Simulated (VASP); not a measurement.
Set up this calculation in VASP 6.6.1, as the native input.

| Property | Result |
| --- | --- |
| Task | single point |
| Functional | PBE |
| Potentials or basis | VASP PAW PBE potentials, release 64 (Co, Si) |
| Cutoff | 520 eV |
| k mesh | 10 × 10 × 8 |
| Occupations | gaussian, width 0.1 eV |
| Spin | no spin polarisation |
| Dipole correction | no |
| Further INCAR settings | ALGO = Normal; EDIFF = 1e-07; NBANDS = 26 |

The structure of CoSi2 lies in POSCAR:

```
CoSi2
1.0
    2.6644246358      2.6644246358      0.0000000000
   -2.6644246358      2.6644246358      0.0000000000
    0.0000000000      0.0000000000      5.4402762926
Co Si
2 4
Direct
    0.0000000000      0.0000000000      0.0000000000
    0.5000000000      0.5000000000      0.5000000000
    0.0000000000      0.5000000000      0.7500000000
    0.5000000000      0.0000000000      0.7500000000
    0.5000000000      0.0000000000      0.2500000000
    0.0000000000      0.5000000000      0.2500000000
```

This cell differs from its parent crystal: uniaxial strain along c: +1.5 %, then relaxed in part.

One way to write it, as run:

INCAR

```
ALGO = Normal
EDIFF = 1E-7
ENCUT = 520
GGA = PE
ISIF = 2
ISMEAR = 0
LASPH = T
LCHARG = F
LREAL = F
LWAVE = F
NBANDS = 26
NELM = 80
PREC = Accurate
SIGMA = 0.1
```

KPOINTS

```
k-points
0
Gamma
  10 10 8
```

Potentials or basis: VASP PAW PBE potentials, release 64 (Co, Si).

Command:

```console
$ cat potpaw_PBE.64/Co/POTCAR potpaw_PBE.64/Si/POTCAR > POTCAR
$ mpirun -np 1 vasp_std > vasp.out
```

It gave:

```yaml
Pressure: -0.7 GPa
Band_gap_on_the_k_mesh: zero (bands 17 and 18 overlap by 3.09 eV)
```

Caveat: the cell differs from its parent crystal (uniaxial strain along c: +1.5 %, then relaxed in part).

It took 94 s on 1 thread of AMD EPYC 9R45 96-Core Processor (Zen 5) (shared host), peak memory 0.27 GiB.
